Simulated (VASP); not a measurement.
# Cr (Im-3m) in VASP: further runs

The runs below take Cr through single point, with PBEsol.

Program: VASP 6.6.1. These are calculated values, not measurements. Logs are shortened: lines on timing, memory, paths and dates and some standing lists are left out, and cuts for length are marked.

## (1) The cell of the first run

It takes space group Im-3m (No. 229, cubic). Conventional cell: a = 2.727 Å, b = 2.727 Å, c = 2.727 Å, α = 90.00°, β = 90.00°, γ = 90.00°. Within 3.1 Å of Cr (site symmetry m-3m) lie 14 Cr at 2.36 to 2.73 Å.

## (2) Single point, PBEsol (10.14 Å³/atom)

Input file INCAR:

```
SYSTEM = Cr
  ALGO = Normal
  EDIFF = 1E-6
  ENCUT = 500
  GGA = PS
  GGA_COMPAT = .FALSE.
  ISIF = 2
  ISMEAR = 0
  LASPH = .TRUE.
  LCHARG = .FALSE.
  LREAL = .FALSE.
  LWAVE = .FALSE.
  NBANDS = 19
  NELM = 120
  PREC = Accurate
  SIGMA = 0.1
```

Input file KPOINTS:

```
k-points
0
G
  14 14 14
  0 0 0
```

Input file POSCAR:

```
Cr
1.0
    2.7272920056      0.0000000000      0.0000000000
    0.0000000000      2.7272920056      0.0000000000
    0.0000000000      0.0000000000      2.7272920056
Cr
2
Direct
    0.0000000000      0.0000000000      0.0000000000
    0.5000000000      0.5000000000      0.5000000000
```

Potentials or basis: VASP PAW PBE potentials, release 64 (Cr_pv).

Command:

```sh
cat potpaw_PBE.64/Cr_pv/POTCAR > POTCAR
mpirun -np 1 vasp_std > vasp.out
```

OUTCAR:

```text
SYSTEM = Cr
   EDIFF = 1E-6
   ENCUT = 500
   GGA = PS
   ISIF = 2
   ISMEAR = 0
   LASPH = .TRUE.
   LREAL = .FALSE.
   NELM = 120
   PREC = Accurate

 ion  position               nearest neighbor table
   1  0.000  0.000  0.000-   2 2.36   2 2.36   2 2.36   2 2.36   2 2.36   2 2.36   2 2.36   2 2.36

   2  0.500  0.500  0.500-   1 2.36   1 2.36   1 2.36   1 2.36   1 2.36   1 2.36   1 2.36   1 2.36

  LATTYP: Found a simple cubic cell.
 ALAT       =     2.7272920056

  Lattice vectors:

 A1 = (   2.7272920056,   0.0000000000,   0.0000000000)
 A2 = (   0.0000000000,   2.7272920056,   0.0000000000)
 A3 = (   0.0000000000,   0.0000000000,   2.7272920056)

Analysis of symmetry for initial positions (statically):
=====================================================================
 Subroutine PRICEL returns following result:

  LATTYP: Found a body centered cubic cell.
 ALAT       =     2.7272920056

  Lattice vectors:

 A1 = (   1.3636460028,   1.3636460028,  -1.3636460028)
 A2 = (  -1.3636460028,   1.3636460028,   1.3636460028)
 A3 = (   1.3636460028,  -1.3636460028,   1.3636460028)

   2 primitive cells build up your supercell.

 Routine SETGRP: Setting up the symmetry group for a
 simple cubic supercell.

 Subroutine GETGRP returns: Found 48 space group operations
 (whereof 48 operations were pure point group operations)
 out of a pool of 48 trial point group operations.

The static configuration has the point symmetry O_h .

Analysis of symmetry for dynamics (positions and initial velocities):
=====================================================================
 Subroutine PRICEL returns following result:

  LATTYP: Found a body centered cubic cell.
 ALAT       =     2.7272920056

  Lattice vectors:

 A1 = (   1.3636460028,   1.3636460028,  -1.3636460028)
 A2 = (  -1.3636460028,   1.3636460028,   1.3636460028)
 A3 = (   1.3636460028,  -1.3636460028,   1.3636460028)

   2 primitive cells build up your supercell.

 Routine SETGRP: Setting up the symmetry group for a
 simple cubic supercell.

 Subroutine GETGRP returns: Found 48 space group operations
 (whereof 48 operations were pure point group operations)
 out of a pool of 48 trial point group operations.

The dynamic configuration has the point symmetry O_h .

 Subroutine INISYM returns: Found 48 space group operations
 (whereof 48 operations are pure point group operations),
 and found     2 'primitive' translations

----------------------------------------------------------------------------------------

                                     Primitive cell

  volume of cell :      10.1430

  direct lattice vectors                    reciprocal lattice vectors
     1.363646003  1.363646003 -1.363646003     0.366664075  0.366664075  0.000000000
    -1.363646003  1.363646003  1.363646003    -0.000000000  0.366664075  0.366664075
     1.363646003 -1.363646003  1.363646003     0.366664075  0.000000000  0.366664075

  length of vectors
     2.361904160  2.361904160  2.361904160     0.518541307  0.518541307  0.518541307

  position of ions in fractional coordinates (direct lattice)
     0.000000000  0.000000000  0.000000000

  ion indices of the primitive-cell ions
   primitive index   ion index
                 1           1

----------------------------------------------------------------------------------------

 KPOINTS: k-points

Automatic generation of k-mesh.
 Grid dimensions read from file:
 generate k-points for:   14   14   14

 Generating k-lattice:

  Cartesian coordinates                     Fractional coordinates (reciprocal lattice)
     0.026190291  0.000000000  0.000000000     0.071428571  0.000000000  0.000000000
     0.000000000  0.026190291  0.000000000     0.000000000  0.071428571  0.000000000
     0.000000000  0.000000000  0.026190291     0.000000000  0.000000000  0.071428571

  Length of vectors
     0.026190291  0.026190291  0.026190291

  Shift w.r.t. Gamma in fractional coordinates (k-lattice)
     0.000000000  0.000000000  0.000000000

 Subroutine IBZKPT returns following result:
 ===========================================

 Found    120 irreducible k-points:

 Following reciprocal coordinates:
            Coordinates               Weight
  0.000000  0.000000  0.000000      1.000000
  0.071429  0.000000  0.000000      6.000000
  0.142857  0.000000  0.000000      6.000000
  0.214286  0.000000  0.000000      6.000000
  0.285714  0.000000  0.000000      6.000000
  0.357143  0.000000  0.000000      6.000000
[... 16 lines left out ...]
  0.285714  0.214286  0.000000     24.000000
  0.357143  0.214286  0.000000     24.000000
 [... further k-points ...]
   k-points           NKPTS =    120   k-points in BZ     NKDIM =    120   number of bands    NBANDS=     19
   number of dos      NEDOS =    301   number of ions     NIONS =      2
   total plane-waves  NPLWV =   8000
   dimension x,y,z NGX =    20 NGY =   20 NGZ =   20
   dimension x,y,z NGXF=    40 NGYF=   40 NGZF=   40
   ions per type =               2
   NGX,Y,Z   is equivalent  to a cutoff of  12.19, 12.19, 12.19 a.u.
   NGXF,Y,Z  is equivalent  to a cutoff of  24.38, 24.38, 24.38 a.u.
 SYSTEM =  Cr
   PREC   = accura    normal or accurate (medium, high low for compatibility)
   ISTART =      0    job   : 0-new  1-cont  2-samecut
   ICHARG =      2    charge: 1-file 2-atom 10-const
   ISPIN  =      1    spin polarized calculation?
   LNONCOLLINEAR =      F non collinear calculations
   LSORBIT =      F    spin-orbit coupling
   LASPH  =      T    aspherical Exc in radial PAW
   ENCUT  =  500.0 eV  36.75 Ry    6.06 a.u.   4.97  4.97  4.97*2*pi/ulx,y,z
   NELM   =    120;   NELMIN=  2; NELMDL= -5     # of ELM steps
   EDIFF  = 0.1E-05   stopping-criterion for ELM
   LREAL  =      F    real-space projection
   EDIFFG = 0.1E-04   stopping-criterion for IOM
   NSW    =      0    number of steps for IOM
   IBRION =     -1    ionic relax: 0-MD 1-quasi-New 2-CG
   NFREE  =      0    steps in history (QN), initial steepest desc. (CG)
   ISIF   =      2    stress and relaxation
   ISYM   =      2    0-nonsym 1-usesym 2-fastsym
   POTIM  = 0.5000    time-step for ionic-motion
   TEBEG  =    0.0;   TEEND  =   0.0 temperature during run
   PSTRESS=    0.0 pullay stress
   NELECT =      24.0000    total number of electrons
   NUPDOWN=      -1.0000    fix difference up-down
   EMIN   =  10.00;   EMAX   =-10.00  energy-range for DOS
   EFERMI =   0.00;   METHOD = LEGACY
   ISMEAR =     0;   SIGMA  =   0.10  broadening in eV -4-tet -1-fermi 0-gaus
   EFERMI_NEDOS =   21; number of points for ismear=-14 and -15
   IALGO  =     38    algorithm
   IMIX   =      4    mixing-type and parameters
     AMIX     =   0.40;   BMIX     =  1.00
     AMIX_MAG =   1.60;   BMIX_MAG =  1.00
  volume/ion in A,a.u.               =      10.14        68.45
  Fermi-wavevector in a.u.,A,eV,Ry     =   1.731465  3.271994 40.789851  2.997970
  Thomas-Fermi vector in A             =   2.805826
   LORBIT       =      0    0 simple, 1 ext, 2 COOP (PROOUT), +10 PAW based schemes
   GGA     = PS    functional components
   LHFCALC =     F    Hartree Fock is set to
   AEXX    =    0.0000 exact exchange contribution
   IVDW    =     0    specifies the selected vdW correction
   LEPSILON=     F    determine dielectric tensor
   LRPA    =     F    only Hartree local field effects (RPA)
 non-spin polarized calculation
 Gauss-broadening in eV      SIGMA  =   0.10
  energy-cutoff  :      500.00
  volume of cell :       20.29
 maximum number of plane-waves:       536
 NGX is ok and might be reduce to    20

 number of electron      23.9999954 magnetization

 Free energy of the ion-electron system (eV)
  ---------------------------------------------------
  ext. energy  EPLUGINS =         0.00000000
  ---------------------------------------------------
  free energy    TOTEN  =       -20.30691350 eV

  energy without entropy =      -20.29977355  energy(sigma->0) =      -20.30334352

 E-fermi :  12.8159     XC(G=0): -14.6161

 val. band max:       12.8144257690   @ k =   0.4286   0.1429   0.0000
 cond. band min:      12.8233699589   @ k =   0.2857   0.0714   0.0000
 fundamental gap:      0.0089441899
 Fermi energy:        12.8158537077

 k-point     1 :       0.0000    0.0000    0.0000
  band No.  band energies     occupation
      1     -30.5356      2.00000
      2     -30.5356      2.00000
      3     -30.5356      2.00000
      4     -29.6024      2.00000
      5     -29.6024      2.00000
      6     -29.6024      2.00000
[... 11 lines left out ...]
     18      19.9507      0.00000
     19      19.9512      0.00000

 k-point     2 :       0.0714    0.0000    0.0000
  band No.  band energies     occupation
      1     -30.5376      2.00000
      2     -30.5233      2.00000
      3     -30.5233      2.00000
      4     -29.6286      2.00000
      5     -29.6134      2.00000
      6     -29.6134      2.00000
[... 11 lines left out ...]
     18      19.9505      0.00000
     19      19.9512      0.00000

 k-point     3 :       0.1429    0.0000    0.0000
  band No.  band energies     occupation
      1     -30.5414      2.00000
      2     -30.4869      2.00000
      3     -30.4869      2.00000
      4     -29.7037      2.00000
      5     -29.6457      2.00000
      6     -29.6457      2.00000
[... 11 lines left out ...]
     18      19.9504      0.00000
     19      19.9513      0.00000

 k-point     4 :       0.2143    0.0000    0.0000
  band No.  band energies     occupation
      1     -30.5411      2.00000
      2     -30.4287      2.00000
      3     -30.4287      2.00000
      4     -29.8172      2.00000
      5     -29.6983      2.00000
      6     -29.6983      2.00000
[... 407 lines left out ...]
     18      19.9502      0.00000
     19      19.9512      0.00000

 k-point    23 :       0.2857    0.2143    0.0000
  band No.  band energies     occupation
      1     -30.7538      2.00000
      2     -30.3165      2.00000
      3     -30.2798      2.00000
      4     -30.0889      2.00000
      5     -29.8237      2.00000
      6     -29.6229      2.00000
[... 11 lines left out ...]
     18      19.9488      0.00000
     19      19.9512      0.00000

 k-point    24 :       0.3571    0.2143    0.0000
  band No.  band energies     occupation
      1     -30.7643      2.00000
      2     -30.4619      2.00000
      3     -30.2067      2.00000
      4     -29.9886      2.00000
      5     -29.8891      2.00000
      6     -29.6632      2.00000
[... 11 lines left out ...]
     18      18.6493      0.00000
     19      19.9512      0.00000

 [... further k-points ...]

------------------------ aborting loop because EDIFF is reached ----------------------------------------

  FORCE on cell =-STRESS in cart. coord.  units (eV):
  Direction    XX          YY          ZZ          XY          YZ          ZX
  --------------------------------------------------------------------------------------
  -------------------------------------------------------------------------------------
  Total        4.0625730      4.0625730      4.0625730     -0.0000000      0.0000000     -0.0000000
  in kB      320.8609319    320.8609319    320.8609319     -0.0000000      0.0000000     -0.0000000
  external PRESSURE =     320.8609319 kB  Pullay stress =       0.0000000 kB

 VOLUME and BASIS-vectors are now :
 -----------------------------------------------------------------------------
  energy-cutoff  :      500.00
  volume of cell :       20.29
      direct lattice vectors                 reciprocal lattice vectors
     2.727292006  0.000000000  0.000000000     0.366664075  0.000000000  0.000000000
     0.000000000  2.727292006  0.000000000     0.000000000  0.366664075  0.000000000
     0.000000000  0.000000000  2.727292006     0.000000000  0.000000000  0.366664075

 POSITION                                       TOTAL-FORCE (eV/Angst)
 -----------------------------------------------------------------------------------
      0.00000      0.00000      0.00000        -0.000000     -0.000000     -0.000000
      1.36365      1.36365      1.36365         0.000000      0.000000      0.000000
 -----------------------------------------------------------------------------------
    total drift:                               -0.000000      0.000000      0.000000

  FREE ENERGIE OF THE ION-ELECTRON SYSTEM (eV)
  ---------------------------------------------------
  free  energy   TOTEN  =       -20.3069134959 eV

  energy  without entropy=      -20.2997735522  energy(sigma->0) =      -20.30334352
```

It took 33 s on 1 thread of Intel Xeon 8481C, shared host; peak memory 0.15 GiB.

What came out:

```yaml
Free_energy: -20.3069 eV
Pressure: 32.1 GPa
Band_gap_on_the_k_mesh: zero (bands 12 and 13 overlap by 1.84 eV)
```

Levels at points of the mesh, in eV from the Fermi level:
| k point | band 8 | band 9 | band 10 | band 11 | band 12 | band 13 | band 14 | band 15 | band 16 | band 17 |
| --- | --- | --- | --- | --- | --- | --- | --- | --- | --- | --- |
| (0.00, 0.00, 0.00) | -5.26 | -5.26 | -1.13 | -1.13 | -1.13 | 1.27 | 1.27 | 2.92 | 2.92 | 2.92 |
| (0.50, 0.00, 0.00) | -4.24 | -2.33 | -2.33 | -0.52 | -0.52 | -0.52 | -0.52 | 0.76 | 0.76 | 3.07 |
| (0.50, 0.50, 0.00) | -5.19 | -3.00 | -3.00 | 1.32 | 1.32 | 1.49 | 1.49 | 1.71 | 1.71 | 3.40 |
| (0.50, 0.50, 0.50) | -2.70 | -2.70 | -2.70 | -2.70 | -2.70 | 1.78 | 1.78 | 1.78 | 1.78 | 7.13 |

Caveat: the cell stands under pressure; the PAW data sets were made with another functional, which shifts forces and pressure a little; the run has no spin polarisation. Spin polarisation is off, so any magnetic state and its effect on volume and gap are missing.

[end of part 1 of 2]
